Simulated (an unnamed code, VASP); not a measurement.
One calculation of RuS2, two programs

File INCAR:

```
PREC     = Accurate       # precision mode
ENCUT    = 600            # plane-wave cutoff, eV
EDIFF    = 1E-7           # SCF threshold, eV
ISMEAR   = 0              # smearing method
SIGMA    = 0.1            # smearing width, eV
LREAL    = False          # projectors in reciprocal space
LASPH    = True           # aspherical terms in the spheres
NELM     = 80             # most SCF steps
ALGO     = Normal         # electronic algorithm
ISIF     = 3              # what is computed and relaxed
LWAVE    = False          # write WAVECAR
LCHARG   = False          # write CHGCAR
GGA      = PE             # functional
IBRION   = 2              # ionic algorithm
NSW      = 90             # ionic steps
EDIFFG   = -0.04          # ionic threshold
```

File KPOINTS:

```
Automatic mesh
0
Gamma
  6 6 2
```

POSCAR

```
RuS2
1.0
    2.9513420686      0.0000000000      0.0000000000
   -1.4756710343      2.5559372066      0.0000000000
    0.0000000000      0.0000000000     11.4795103915
Ru S
2 4
Direct
    0.3333333333      0.6666666667      0.2500000000
    0.6666666667      0.3333333333      0.7500000000
    0.3333333333      0.6666666667      0.6275000000
    0.6666666667      0.3333333333      0.1275000000
    0.3333333333      0.6666666667      0.8725000000
    0.6666666667      0.3333333333      0.3725000000
```

Input for the unnamed code:

```yaml
crystal:
  lattice:
    - [2.9513420686, 0.0, 0.0]
    - [-1.4756710343, 2.5559372066, 0.0]
    - [0.0, 0.0, 11.4795103915]
  atoms:
    - { symbol: Ru, position: [0.3333333333, 0.6666666667, 0.25] }
    - { symbol: Ru, position: [0.6666666667, 0.3333333333, 0.75] }
    - { symbol: S, position: [0.3333333333, 0.6666666667, 0.6275] }
    - { symbol: S, position: [0.6666666667, 0.3333333333, 0.1275] }
    - { symbol: S, position: [0.3333333333, 0.6666666667, 0.8725] }
    - { symbol: S, position: [0.6666666667, 0.3333333333, 0.3725] }
basis:
  ecutwfc: 420
kpoints:
  mp_grid: { grid: [6, 6, 2] }
hamiltonian:
  xc: pbe
scf:
  occupations: { method: gaussian, width: 0.1 }
  lower_state_search: "off"
output:
  forces: true
  stress: true
  eigenvalues: true
relax:
  adjacent_minimum: "off"
  f_tol: 0.04
  max_steps: 70
  cell: { stress_tol: 0.4 }
```

Alike in both runs: task relaxation of cell and atoms; functional PBE; k mesh 6 × 6 × 2; occupations gaussian, width 0.1 eV; no spin polarisation.

```csv
,VASP,unnamed code
version,VASP 6.6.1,unnamed code
potentials or method,"VASP PAW PBE potentials, release 64 (Ru_pv, S), cutoff 600 eV","scalar-relativistic, plane waves, PAW"
valence electrons in the cell,52,56
```

The unnamed code gave:

- gap on the k mesh at the Fermi level, each at its own relaxed structure (eV): none
- relaxed volume (Å³/atom): 18.95
- relaxed length of the cell vector where the two differ most in proportion (Å): 11.916

Problem. Estimate VASP's values.

Solution. gap on the k mesh at the Fermi level, each at its own relaxed structure (eV): none; relaxed volume (Å³/atom): 18.98; relaxed length of the cell vector where the two differ most in proportion (Å): 11.930.

A gap of «none» marks a metal or a gap that the smearing closes. VASP's potentials hold 52 valence electrons a cell and the unnamed code's 56, so a difference there can come from the potentials and not from the codes.

The k mesh is coarse, so the values compare programs but aren't converged. Noted on VASP's run: the volume moved by over 15 %.

Time and hardware:

|  | unnamed code | VASP |
| --- | --- | --- |
| wall time | 41 s | not given |
| run on | 1 thread | 1 core |
| processor | Intel Xeon Platinum 8259CL (Skylake/Cascade Lake) | AMD EPYC 7R13 (Zen 3) |
| launch command | `dft run input.yaml --threads 1 --pin off --max-ram 2560MiB --backend cpu --events-out ev --progress --plain --runs-dir out` | `mpirun -np 1 vasp_std > vasp.out` |

Each time is that of a single run on a shared host, so it is rough. The unnamed code's time covers its whole relaxation, of 8 steps. The unnamed code was a development build. These times show the scale of the cost.
